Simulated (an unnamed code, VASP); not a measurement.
Co: VASP and the unnamed code over several settings

```
Co
1.0
     2.45398    0.00000    0.00000
    -1.22699    2.12521    0.00000
     0.00000    0.00000    8.03395
Co
4
Direct
  0.66667 0.33333 0.75000
  0.00000 0.00000 0.50000
  0.33333 0.66667 0.25000
  0.00000 0.00000 0.00000
```

Single points on this cell with VASP 6.6.1 and the unnamed code. Each row is one pair of runs. Alike in all rows: spin: collinear, typed start; k mesh: 12 × 12 × 4; smearing: fermi-dirac, width 0.05 eV; VASP's potentials, cutoff: VASP PAW PBE potentials, release 64 (Co), 520 eV.

```csv
level,"unnamed code's potentials, cutoff","gap on the k mesh at the Fermi level (eV), VASP","gap on the k mesh at the Fermi level (eV), the unnamed code","pressure (GPa), VASP","pressure (GPa), the unnamed code","net moment per atom (μB), VASP","net moment per atom (μB), the unnamed code"
PBEsol+D4,"unnamed-code PAW, 420 eV",none,?,-5.9,?,1.61,?
revPBE+D3(BJ),"unnamed-code PAW, 420 eV",none,none,-0.2,0.8,1.63,1.64
r2SCAN,"unnamed-code PAW, 500 eV",none,none,4.6,4.6,1.76,1.76
PBE+D3(BJ),"unnamed-code PAW, 420 eV",none,none,1.6,2.7,1.62,1.63
RPBE+D3(BJ),"unnamed-code PAW, 420 eV",none,none,-17.4,-16.4,1.64,1.65
BLYP+D3(BJ),"unnamed-code PAW, 420 eV",none,none,2.4,3.1,1.57,1.58
PBEsol+D3(BJ),"unnamed-code PAW, 420 eV",none,none,-8.4,-7.4,1.61,1.62
revPBE,"unnamed-code PAW, 420 eV",none,none,13.0,14.0,1.63,1.64
```

Question: Fill in what the unnamed code gave in row 1.

Answer: gap on the k mesh at the Fermi level (eV): none; pressure (GPa): -4.9; net moment per atom (μB): 1.62.

VASP's potentials hold 36 valence electrons a cell and the unnamed code's 68, so a difference there can come from the potentials and not from the codes.

A gap of «none» marks a metal or a gap that the smearing closes.

Noted on the unnamed code's runs: the magnetic or orbital state may not be the lowest.

Wall times: revPBE+D3(BJ) single point in the unnamed code, 9.6 s on 2 threads; BLYP+D3(BJ) single point in the unnamed code, 23 s on 2 threads. Between them, the runs used 1 to 2 threads of various AMD EPYC, Arm Neoverse and Intel Xeon processors. The hosts were shared, and the unnamed code was a development build.
